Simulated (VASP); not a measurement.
# Ag (Fm-3m) in VASP: further runs

The runs below take Ag through single point, relaxation of cell and atoms, with PBEsol, PBEsol+D4.

Everything below comes from runs of VASP 6.6.1. Logs are shortened: lines on timing, memory, paths and dates and some standing lists are left out, and cuts for length are marked.

## 1. The cell of the first run

The structure is cubic, space group Fm-3m (No. 225). Conventional cell: a = 4.054 Å, b = 4.054 Å, c = 4.054 Å, α = 90.00°, β = 90.00°, γ = 90.00°. Ag (site symmetry m-3m) has 12 Ag at 2.87 Å within 3.8 Å.

## 2. Single point, PBEsol

INCAR

```
SYSTEM = Ag
PREC = Accurate
ENCUT = 520
EDIFF = 1E-6
ISMEAR = 0
SIGMA = 0.1
LREAL = .False.
LASPH = .True.
NELM = 60
ALGO = Normal
ISIF = 2
LWAVE = .False.
LCHARG = .False.
GGA = PS
NBANDS = 12
```

KPOINTS

```
Automatic mesh
0
Gamma
  18 18 18
  0 0 0
```

POSCAR

```
Ag
1.0
    0.0000000000      2.0272332241      2.0272332241
    2.0272332241      0.0000000000      2.0272332241
    2.0272332241      2.0272332241      0.0000000000
Ag
1
Direct
    0.0000000000      0.0000000000      0.0000000000
```

Potentials or basis: VASP PAW PBE potentials, release 64 (Ag).

On the command line:

```bash
$ cat potpaw_PBE.64/Ag/POTCAR > POTCAR
$ mpirun -np 1 vasp_std > vasp.out
```

OUTCAR:

```text
SYSTEM = Ag
   PREC = Accurate
   ENCUT = 520
   EDIFF = 1E-6
   ISMEAR = 0
   LREAL = .False.
   LASPH = .True.
   NELM = 60
   ISIF = 2
   GGA = PS

 ion  position               nearest neighbor table
   1  0.000  0.000  0.000-

  LATTYP: Found a face centered cubic cell.
 ALAT       =     4.0544664482

  Lattice vectors:

 A1 = (   0.0000000000,   2.0272332241,   2.0272332241)
 A2 = (   2.0272332241,   0.0000000000,   2.0272332241)
 A3 = (   2.0272332241,   2.0272332241,   0.0000000000)

Analysis of symmetry for initial positions (statically):
=====================================================================
 Subroutine PRICEL returns:
 Original cell was already a primitive cell.

 Routine SETGRP: Setting up the symmetry group for a
 face centered cubic supercell.

 Subroutine GETGRP returns: Found 48 space group operations
 (whereof 48 operations were pure point group operations)
 out of a pool of 48 trial point group operations.

The static configuration has the point symmetry O_h .

Analysis of symmetry for dynamics (positions and initial velocities):
=====================================================================
 Subroutine PRICEL returns:
 Original cell was already a primitive cell.

 Routine SETGRP: Setting up the symmetry group for a
 face centered cubic supercell.

 Subroutine GETGRP returns: Found 48 space group operations
 (whereof 48 operations were pure point group operations)
 out of a pool of 48 trial point group operations.

The dynamic configuration has the point symmetry O_h .

 Subroutine INISYM returns: Found 48 space group operations
 (whereof 48 operations are pure point group operations),
 and found     1 'primitive' translations

----------------------------------------------------------------------------------------

                                     Primitive cell

  volume of cell :      16.6625

  direct lattice vectors                    reciprocal lattice vectors
     0.000000000  2.027233224  2.027233224    -0.246641577  0.246641577  0.246641577
     2.027233224  0.000000000  2.027233224     0.246641577 -0.246641577  0.246641577
     2.027233224  2.027233224  0.000000000     0.246641577  0.246641577 -0.246641577

  length of vectors
     2.866940720  2.866940720  2.866940720     0.427195743  0.427195743  0.427195743

  position of ions in fractional coordinates (direct lattice)
     0.000000000  0.000000000  0.000000000

  ion indices of the primitive-cell ions
   primitive index   ion index
                 1           1

[... 81 lines left out ...]
   PSTRESS=    0.0 pullay stress
   NELECT =      11.0000    total number of electrons
   NUPDOWN=      -1.0000    fix difference up-down
   EMIN   =  10.00;   EMAX   =-10.00  energy-range for DOS
   EFERMI =   0.00;   METHOD = LEGACY
   ISMEAR =     0;   SIGMA  =   0.10  broadening in eV -4-tet -1-fermi 0-gaus
   EFERMI_NEDOS =   21; number of points for ismear=-14 and -15
   IALGO  =     38    algorithm
   IMIX   =      4    mixing-type and parameters
     AMIX     =   0.40;   BMIX     =  1.00
     AMIX_MAG =   1.60;   BMIX_MAG =  1.00
  volume/ion in A,a.u.               =      16.66       112.44
  Fermi-wavevector in a.u.,A,eV,Ry     =   1.425472  2.693751 27.646634  2.031970
  Thomas-Fermi vector in A             =   2.545852
   LORBIT       =      0    0 simple, 1 ext, 2 COOP (PROOUT), +10 PAW based schemes
   GGA     = PS    functional components
   LHFCALC =     F    Hartree Fock is set to
   AEXX    =    0.0000 exact exchange contribution
   IVDW    =     0    specifies the selected vdW correction
   LEPSILON=     F    determine dielectric tensor
   LRPA    =     F    only Hartree local field effects (RPA)
 non-spin polarized calculation
 Gauss-broadening in eV      SIGMA  =   0.10
  energy-cutoff  :      520.00
  volume of cell :       16.66
 maximum number of plane-waves:       464
 NGX is ok and might be reduce to    24
   NGX = 11   NGY = 11   NGZ = 11

 number of electron      11.0000001 magnetization

 Free energy of the ion-electron system (eV)
  ---------------------------------------------------
  ext. energy  EPLUGINS =         0.00000000
  ---------------------------------------------------
  free energy    TOTEN  =        -3.31213112 eV

  energy without entropy =       -3.31116143  energy(sigma->0) =       -3.31164628

 E-fermi :   8.5063     XC(G=0): -12.5497

 val. band max:        8.4627034231   @ k =   0.5000   0.1667   0.0556
 cond. band min:       8.6532468350   @ k =   0.5000   0.3333   0.1111
 fundamental gap:      0.1905434120
 Fermi energy:         8.5063271491

 k-point     1 :       0.0000    0.0000    0.0000
  band No.  band energies     occupation
      1       0.5529      2.00000
      2       3.7011      2.00000
      3       3.7011      2.00000
      4       3.7011      2.00000
      5       4.7915      2.00000
      6       4.7915      2.00000
      7      24.5886      0.00000
      8      28.2977      0.00000
      9      28.2977      0.00000
     10      28.2977      0.00000
     11      33.1755      0.00000
     12      34.4555      0.00000
[... 331 lines left out ...]
 k-point    24 :      -0.2222    0.0556    0.0000
  band No.  band energies     occupation
      1       2.0147      2.00000
      2       3.6844      2.00000
      3       3.9576      2.00000
      4       3.9671      2.00000
      5       4.7378      2.00000
      6       5.1167      2.00000
      7      20.2613      0.00000
      8      24.8839      0.00000
      9      27.3836      0.00000
     10      30.0290      0.00000
     11      30.4992      0.00000
     12      31.5466      0.00000

 [... further k-points ...]

------------------------ aborting loop because EDIFF is reached ----------------------------------------

  FORCE on cell =-STRESS in cart. coord.  units (eV):
  Direction    XX          YY          ZZ          XY          YZ          ZX
  --------------------------------------------------------------------------------------
  -------------------------------------------------------------------------------------
  Total       -0.0244079     -0.0244079     -0.0244079     -0.0000000     -0.0000000      0.0000000
  in kB       -2.3469251     -2.3469251     -2.3469251     -0.0000000     -0.0000000      0.0000000
  external PRESSURE =      -2.3469251 kB  Pullay stress =       0.0000000 kB

 VOLUME and BASIS-vectors are now :
 -----------------------------------------------------------------------------
  energy-cutoff  :      520.00
  volume of cell :       16.66
      direct lattice vectors                 reciprocal lattice vectors
     0.000000000  2.027233224  2.027233224    -0.246641577  0.246641577  0.246641577
     2.027233224  0.000000000  2.027233224     0.246641577 -0.246641577  0.246641577
     2.027233224  2.027233224  0.000000000     0.246641577  0.246641577 -0.246641577

 POSITION                                       TOTAL-FORCE (eV/Angst)
 -----------------------------------------------------------------------------------
      0.00000      0.00000      0.00000         0.000000      0.000000      0.000000
 -----------------------------------------------------------------------------------
    total drift:                               -0.000000      0.000000      0.000000

  FREE ENERGIE OF THE ION-ELECTRON SYSTEM (eV)
  ---------------------------------------------------
  free  energy   TOTEN  =        -3.3121311208 eV

  energy  without entropy=       -3.3111614337  energy(sigma->0) =       -3.31164628
```

It took 32 s on 1 thread of Intel Xeon 8259CL, shared host; peak memory 0.17 GiB.

Results:

```yaml
Free_energy: -3.3121 eV
Pressure: -0.2 GPa
Band_gap_on_the_k_mesh: zero (an odd number of electrons rules out a gap without spin polarisation)
```

Levels at points of the mesh, in eV from the Fermi level:
```tsv
k point	band 4	band 5	band 6	band 7	band 8	band 9
(0.00, 0.00, 0.00)	-4.81	-3.71	-3.71	16.08	19.79	19.79
(0.50, 0.00, 0.00)	-2.88	-2.88	-0.47	3.76	15.32	18.10
(0.50, 0.50, 0.00)	-2.67	-2.67	1.57	6.95	10.77	10.77
```

Caveat: the PAW data sets were made with another functional, which shifts forces and pressure a little.

## 3. Single point, PBEsol+D4

INCAR

```
SYSTEM = Ag
ALGO     = Normal         ! electronic algorithm
EDIFF    = 1E-7           ! SCF threshold, eV
ENCUT    = 520            ! plane-wave cutoff, eV
GGA      = PS             ! functional
ISIF     = 2              ! what is computed and relaxed
ISMEAR   = 0              ! smearing method
IVDW     = 13             ! dispersion correction
LASPH    = .TRUE.         ! aspherical terms in the spheres
LCHARG   = .FALSE.        ! write CHGCAR
LREAL    = .FALSE.        ! projectors in reciprocal space
LWAVE    = .FALSE.        ! write WAVECAR
NBANDS   = 12             ! bands
NELM     = 60             ! most SCF steps
PREC     = Accurate       ! precision mode
SIGMA    = 0.1            ! smearing width, eV
```

KPOINTS

```
k-points
0
G
  18 18 18
  0 0 0
```

POSCAR is that of step 2.

Potentials or basis: VASP PAW PBE potentials, release 64 (Ag).

On the command line:

```bash
$ cat potpaw_PBE.64/Ag/POTCAR > POTCAR
$ mpirun -np 1 vasp_std > vasp.out
```

Run time: 43 s. Hardware: 1 thread of Intel Xeon 8259CL, shared host; peak memory 0.17 GiB.

The run converged. Its results:

| Item | Value |
| --- | --- |
| Free energy | -3.6502 eV |
| Pressure | -3.3 GPa |
| Band gap on the k mesh | zero (an odd number of electrons rules out a gap without spin polarisation) |
| Dispersion energy per atom | -0.338 eV |

Levels at points of the mesh, in eV from the Fermi level:
```csv
k point,band 3,band 4,band 5,band 6,band 7,band 8,band 9,band 10
"(0.00, 0.00, 0.00)",-4.81,-4.81,-3.71,-3.71,16.08,19.79,19.79,19.79
"(0.50, 0.00, 0.00)",-4.83,-2.88,-2.88,-0.47,3.76,15.32,18.10,18.10
"(0.50, 0.50, 0.00)",-2.91,-2.67,-2.67,1.57,6.95,10.77,10.77,17.49
```

Caveat: the cell stands under tension; the PAW data sets were made with another functional, which shifts forces and pressure a little.

## 4. Relaxation of cell and atoms, PBEsol

INCAR

```
PREC     = Accurate       # precision mode
ENCUT    = 600            # plane-wave cutoff, eV
EDIFF    = 1E-6           # SCF threshold, eV
ISMEAR   = 0              # smearing method
SIGMA    = 0.1            # smearing width, eV
LREAL    = F              # projectors in reciprocal space
LASPH    = T              # aspherical terms in the spheres
NELM     = 60             # most SCF steps
ALGO     = Normal         # electronic algorithm
ISIF     = 3              # what is computed and relaxed
LWAVE    = F              # write WAVECAR
LCHARG   = F              # write CHGCAR
GGA      = PS             # functional
IBRION   = 2              # ionic algorithm
NSW      = 80             # ionic steps
EDIFFG   = -0.01          # ionic threshold
```

KPOINTS

```
regular mesh
0
Gamma
  18 18 18
```

POSCAR

```
Ag
1.0
    0.0000000000      2.0283215477      2.0283215477
    2.0283215477      0.0000000000      2.0283215477
    2.0283215477      2.0283215477      0.0000000000
Ag
1
Direct
    0.0000000000      0.0000000000      0.0000000000
```

On the command line:

```bash
$ cat potpaw_PBE.64/Ag/POTCAR > POTCAR
$ mpirun -np 1 vasp_std > vasp.out
```

Wall time 58 s (1 thread of Intel Xeon 8259CL, shared host); peak memory 0.18 GiB.

The run converged. Its results:

```yaml
Free_energy: -3.3123 eV
Relaxed_volume: 16.63 Å³/atom
Relaxed_cell: a = 2.865 Å, b = 2.865 Å, c = 2.865 Å, α = 60.00°, β = 60.00°, γ = 60.00°
Space_group_after_relaxing_to_0.1_Å: Fm-3m (No. 225)
Energy_gained_by_relaxing: 0.1 meV/atom
Ionic_steps: 3
Pressure_after_relaxing: 0.0 GPa
Band_gap_on_the_k_mesh: zero (an odd number of electrons rules out a gap without spin polarisation)
```

Final structure:
```yaml
crystal:
  lattice:
    - [0.00000, 2.02588, 2.02588]
    - [2.02588, 0.00000, 2.02588]
    - [2.02588, 2.02588, 0.00000]
  atoms:
    - { symbol: Ag, position: [0.00000, 0.00000, 0.00000] }
```

Levels at points of the mesh, in eV from the Fermi level:
```
           k point  band 4  band 5  band 6  band 7  band 8  band 9
(0.00, 0.00, 0.00)   -4.81   -3.72   -3.72   16.09   19.81   19.81
(0.50, 0.00, 0.00)   -2.88   -2.88   -0.48    3.77   15.32   18.12
(0.50, 0.50, 0.00)   -2.67   -2.67    1.57    6.96   10.78   10.78
```

Caveat: the PAW data sets were made with another functional, which shifts forces and pressure a little.

## 5. Summary

```tsv
task	level	cell	cutoff (eV)	gap on the mesh (eV)	pressure (GPa)
single point	PBEsol	a = 2.867 Å, angles 60.0°, 1 atom	520	none	-0.2
single point	PBEsol+D4	a = 2.867 Å, angles 60.0°, 1 atom	520	none	-3.3
relaxation of cell and atoms	PBEsol	relaxed from a = 2.868 Å, angles 60.0°, 1 atom	600	none	0.0
```

Alike in all rows: potentials or basis VASP PAW PBE potentials, release 64 (Ag); no spin polarisation; k mesh 18 × 18 × 18; smearing gaussian 0.1 eV.

Caveats: the PAW data sets were made with another functional, which shifts forces and pressure a little; the cell stands under tension (at least some runs).

Absolute energies hang on the potentials; compare differences alone.
